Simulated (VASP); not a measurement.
Runs of VASP 6.6.1 on Mn. The structure is that of space group P6_3/mmc (No. 194), or close to it. The cells are those of the table. This isn't the form of Mn at room conditions, which is a 58-atom cubic cell.

| task | cell | k mesh | cutoff (eV) | gap on the mesh (eV) | pressure (GPa) |
| --- | --- | --- | --- | --- | --- |
| relaxation of cell and atoms | relaxed from a = 2.552, b = 2.552, c = 4.167 Å, angles 90.0, 90.0, 120.0°, 2 atoms | 14 × 14 × 8 | 600 | none | 0.0 |
| single point | a = 2.351, b = 2.351, c = 3.798 Å, angles 90.0, 90.0, 120.0°, 2 atoms | 17 × 17 × 9 | 520 | none | (a) |
| single point | a = 2.420, b = 2.420, c = 3.910 Å, angles 90.0, 90.0, 120.0°, 2 atoms | 17 × 17 × 9 | 520 | none | 13.7 |
| single point | a = 2.454, b = 2.454, c = 3.963 Å, angles 90.0, 90.0, 120.0°, 2 atoms | 24 × 24 × 13 | 520 | none | 0.0 |
| single point | a = 2.548, b = 2.548, c = 4.116 Å, angles 90.0, 90.0, 120.0°, 2 atoms | 17 × 17 × 9 | 520 | none | -27.2 |
| single point | a = 2.454, b = 2.454, c = 3.963 Å, angles 90.0, 90.0, 120.0°, 2 atoms | 14 × 14 × 8 | 520 | none | 0.0 |
| single point | a = 2.386, b = 2.386, c = 3.855 Å, angles 90.0, 90.0, 120.0°, 2 atoms | 17 × 17 × 9 | 520 | none | 30.5 |
| single point | a = 2.517, b = 2.517, c = 4.066 Å, angles 90.0, 90.0, 120.0°, 2 atoms | 17 × 17 × 9 | 520 | none | (b) |
| single point | a = 2.454, b = 2.454, c = 3.963 Å, angles 90.0, 90.0, 120.0°, 2 atoms | 17 × 17 × 9 | 520 | none | 0.0 |
| single point | a = 2.486, b = 2.486, c = 4.016 Å, angles 90.0, 90.0, 120.0°, 2 atoms | 17 × 17 × 9 | 520 | none | -11.1 |

Alike in all rows: level PBEsol; potentials or basis VASP PAW PBE potentials, release 64 (Mn_pv); no spin polarisation; smearing fermi-dirac 0.1 eV.

Problem. Estimate the missing entries.

Solution. (a) 52.2; (b) -19.7.

Caveats: the PAW data sets were made with another functional, which shifts forces and pressure a little; the run has no spin polarisation; the cell stands under pressure (at least some runs); the cell stands under tension (at least some runs).

A gap of «none» marks levels without a gap at the run's occupations.

Wall times with 2 atoms in the input: PBEsol single point (9 runs), 49 s to 2 min each; PBEsol cell relaxation, 7.2 min. They ran on one MPI rank of Intel Xeon 8259CL. Launch command: `mpirun -np 1 vasp_std > vasp.out`. Each time covers all that its run computed. The hosts were shared with other jobs, which can slow a run.
